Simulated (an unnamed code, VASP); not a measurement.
**One calculation of MgCdTeS, two programs**

The input INCAR:

```
SYSTEM = MgCdTeS
PREC = Accurate ; ENCUT = 600
EDIFF = 1E-6 ; ISMEAR = 0
SIGMA = 0.1 ; LREAL = .FALSE.
LASPH = .TRUE. ; NELM = 120
ALGO = Normal ; ISIF = 2
LWAVE = .FALSE. ; LCHARG = .FALSE.
GGA = PE ; NBANDS = 21
GGA_COMPAT = .FALSE.
```

Contents of KPOINTS:

```
regular mesh
0
G
  6 6 4
  0 0 0
```

The input POSCAR:

```
MgCdTeS
1.0
    4.7238822100      0.0000000000      0.0000000000
   -2.3619411100      4.0910020000      0.0000000000
    0.0000000000      0.0000000000      5.5006896000
Mg Cd Te S
1 1 1 1
Direct
    0.3333333300      0.6666666700      0.0046010000
    0.0000000000      0.0000000000      0.4580490000
    0.6666666700      0.3333333300      0.5612959900
    0.0000000000      0.0000000000      0.1052520000
```

Input for the unnamed code:

```yaml
crystal:
  lattice:
    - [4.72388221, 0.0, 0.0]
    - [-2.36194111, 4.091002, 0.0]
    - [0.0, 0.0, 5.5006896]
  atoms:
    - { symbol: Mg, position: [0.33333333, 0.66666667, 0.004601] }
    - { symbol: Cd, position: [0.0, 0.0, 0.458049] }
    - { symbol: Te, position: [0.66666667, 0.33333333, 0.56129599] }
    - { symbol: S, position: [0.0, 0.0, 0.105252] }
basis:
  ecutwfc: 420
kpoints:
  mp_grid: { grid: [6, 6, 4] }
hamiltonian:
  xc: pbe
scf:
  occupations: { method: gaussian, width: 0.1 }
  lower_state_search: "off"
output:
  forces: true
  stress: true
  eigenvalues: true
```

Change from the starting cell: species swapped into the SrAlGeH type (P3m1, No. 156).

Alike in both runs: task single point; functional PBE; k mesh 6 × 6 × 4; occupations gaussian, width 0.1 eV; no spin polarisation.

|  | VASP | unnamed code |
| --- | --- | --- |
| version | VASP 6.6.1 | unnamed code |
| potentials or method | VASP PAW PBE potentials, release 64 (Mg, Cd, Te, S), cutoff 600 eV | scalar-relativistic, plane waves, PAW |
| valence electrons in the cell | 26 | 52 |

|  | VASP | unnamed code | unnamed code less VASP |
| --- | --- | --- | --- |
| gap on the k mesh at the Fermi level (eV) | 0.33 | 0.33 | +0.006 |
| least direct gap on the mesh (eV) | 0.45 | 0.44 | -0.007 |
| pressure (GPa) | 12.9 | 12.5 | -0.39 |
| traceless stress, the component that is largest in VASP (GPa) | 28.39 | 27.75 | -0.640 |
| rms of the force components (eV/Å) | 5.212 | 5.074 | -0.1383 |

Atom by atom the forces differ by 0.138 eV/Å (rms over components). VASP's potentials hold 26 valence electrons a cell and the unnamed code's 52, so a difference there can come from the potentials and not from the codes.

Spin-orbit coupling is off throughout.

Run times:

|  | unnamed code | VASP |
| --- | --- | --- |
| wall time | 3.1 s | not given |
| run on | 1 thread | 1 core |
| processor | AMD EPYC 9R45 (Zen 5) | Intel Xeon 8259CL |
| launch command | `dft run input.yaml --threads 1 --pin off --max-ram 2560MiB --backend cpu --events-out ev --progress --plain --runs-dir out` | `mpirun -np 1 vasp_std > vasp.out` |

Each run was timed once on a shared host, so it is rough. A run may also have computed things that aren't shown. The unnamed code was a development build.
